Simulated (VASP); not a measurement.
Runs of VASP 6.6.1 on KF. The structure is that of space group Fm-3m (No. 225), or close to it. The cells are those of the table. 

```tsv
level	cell	k mesh	cutoff (eV)	gap on the mesh (eV)	pressure (GPa)
r2SCAN	a = 3.798 Å, angles 60.0°, 2 atoms	8 × 8 × 8	660	6.75	(c)
PBE	a = 3.871 Å, angles 60.0°, 2 atoms	6 × 6 × 6	600	5.80	-0.8
PBE	a = 3.833 Å, angles 60.0°, 2 atoms	6 × 6 × 6	600	(b)	0.0
r2SCAN	a = 3.722 Å, angles 60.0°, 2 atoms	8 × 8 × 8	660	7.08	(a)
PBE	a = 3.794 Å, angles 60.0°, 2 atoms	6 × 6 × 6	600	6.10	1.0
```

Alike in all rows: task single point; potentials or basis VASP PAW PBE potentials, release 64 (K_sv, F); no spin polarisation; smearing gaussian 0.01 eV.

Fill in the values left out.

(a) 1.1; (b) 5.95; (c) -1.0.

Caveats: the PAW data sets were made with another functional, which shifts forces and pressure a little (at least some runs).

A k mesh can miss the band edges.

Time and hardware: 5 timed runs behind this (inputs of 2 atoms) took 9.8 to 94 s of wall time each (median 12 s), on one MPI rank of Intel Xeon (Emerald Rapids) or Intel Xeon 8481C. The hosts were shared with other jobs, which can slow a run.
